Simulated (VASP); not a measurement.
Write the native input for VASP 6.6.1 that does the following.

* Task: single point
* Functional: PBEsol
* Potentials or basis: VASP PAW PBE potentials, release 64 (Al)
* Cutoff: 500 eV
* k mesh: 18 × 18 × 18
* Occupations: gaussian, width 0.1 eV
* Spin: no spin polarisation
* Dipole correction: no
* Further INCAR settings: ALGO = Normal; EDIFF = 1e-06; NBANDS = 8

The structure of Al lies in POSCAR:

```
Al
1.0
    0.0000000000      2.0076963003      2.0076963003
    2.0076963003      0.0000000000      2.0076963003
    2.0076963003      2.0076963003      0.0000000000
Al
1
Direct
    0.0000000000      0.0000000000      0.0000000000
```

These files were run (other wordings do the same):

INCAR

```
SYSTEM = Al
ALGO = Normal ; EDIFF = 1E-6
ENCUT = 500 ; GGA = PS
GGA_COMPAT = .False. ; ISIF = 2
ISMEAR = 0 ; LASPH = .True.
LCHARG = .True. ; LELF = .True.
LREAL = .False. ; LVHAR = .True.
LWAVE = .False. ; NBANDS = 8
NELM = 120 ; PREC = Accurate
SIGMA = 0.1
```

KPOINTS

```
k-points
0
Gamma
  18 18 18
  0 0 0
```

Potentials or basis: VASP PAW PBE potentials, release 64 (Al).

The run is started by

```sh
$ cat potpaw_PBE.64/Al/POTCAR > POTCAR
$ mpirun -np 1 vasp_std > vasp.out
```

Results of the run:

```yaml
Pressure: 0.0 GPa
Band_gap_on_the_k_mesh: zero (an odd number of electrons rules out a gap without spin polarisation)
```

Caveat: the PAW data sets were made with another functional, which shifts forces and pressure a little.

It took 9.9 s on 1 thread of Intel Xeon 8481C, with other jobs on the host, peak memory 0.14 GiB.
